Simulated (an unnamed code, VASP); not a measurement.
**OsC3: VASP beside the unnamed code**

The input INCAR:

```
SYSTEM = OsC3
ALGO = Normal
EDIFF = 1E-6
EDIFFG = -0.04
ENCUT = 600
GGA = PE
IBRION = 2
ISIF = 3
ISMEAR = 0
LASPH = .TRUE.
LCHARG = .FALSE.
LREAL = .FALSE.
LWAVE = .FALSE.
NELM = 100
NSW = 90
PREC = Accurate
SIGMA = 0.1
```

Contents of KPOINTS:

```
k-points
0
G
  6 6 6
  0 0 0
```

File POSCAR:

```
OsC3
1.0
    3.2774569240      0.0000000000      0.0000000000
    0.0000000000      3.2774569240      0.0000000000
    0.0000000000      0.0000000000      3.2774569240
Os C
1 3
Direct
    0.0000000000      0.0000000000      0.0000000000
    0.0000000000      0.5000000000      0.5000000000
    0.5000000000      0.0000000000      0.5000000000
    0.5000000000      0.5000000000      0.0000000000
```

Input for the unnamed code:

```yaml
crystal:
  lattice:
    - [3.277456924, 0.0, 0.0]
    - [0.0, 3.277456924, 0.0]
    - [0.0, 0.0, 3.277456924]
  atoms:
    - { symbol: Os, position: [0.0, 0.0, 0.0] }
    - { symbol: C, position: [0.0, 0.5, 0.5] }
    - { symbol: C, position: [0.5, 0.0, 0.5] }
    - { symbol: C, position: [0.5, 0.5, 0.0] }
basis:
  ecutwfc: 420
kpoints:
  mp_grid: { grid: [6, 6, 6] }
hamiltonian:
  xc: pbe
scf:
  occupations: { method: gaussian, width: 0.1 }
  lower_state_search: "off"
output:
  forces: true
  stress: true
  eigenvalues: true
relax:
  adjacent_minimum: "off"
  f_tol: 0.04
  max_steps: 70
  cell: { stress_tol: 0.4 }
```

Alike in both runs: task relaxation of cell and atoms; functional PBE; k mesh 6 × 6 × 6; occupations gaussian, width 0.1 eV; no spin polarisation.

|  | VASP | unnamed code |
| --- | --- | --- |
| version | VASP 6.6.1 | unnamed code |
| potentials or method | VASP PAW PBE potentials, release 64 (Os, C) | scalar-relativistic, plane waves, PAW |
| plane-wave cutoff (eV) | 600 | 420 |
| valence electrons in the cell | 20 | 28 |

|  | VASP | unnamed code | unnamed code less VASP |
| --- | --- | --- | --- |
| gap on the k mesh at the Fermi level, each at its own relaxed structure (eV) | none | none | - |
| relaxed volume (Å³/atom) | 8.63 | 8.57 | -0.057 |
| relaxed length of the cell vector where the two differ most in proportion (Å) | 3.256 | 3.249 | -0.0072 |

A gap of «none» marks a metal or a gap that the smearing closes. VASP's potentials hold 20 valence electrons a cell and the unnamed code's 28, so a difference there can come from the potentials and not from the codes.

Spin-orbit coupling is off throughout.

How long it took:

|  | VASP | unnamed code |
| --- | --- | --- |
| wall time | not given | 2.1 s |
| run on | 1 core | 1 thread |
| processor | Intel Xeon Platinum 8375C (Ice Lake) | Intel Xeon 6975P-C (Granite Rapids) |
| launch command | `mpirun -np 1 vasp_std > vasp.out` | `dft run input.yaml --threads 1 --pin off --max-ram 2560MiB --backend cpu --events-out ev --progress --plain --runs-dir out` |

Each time is that of a single run on a shared host, so it is rough. The unnamed code's time covers its whole relaxation, of 4 steps. The unnamed code was a development build. These times show the scale of the cost.
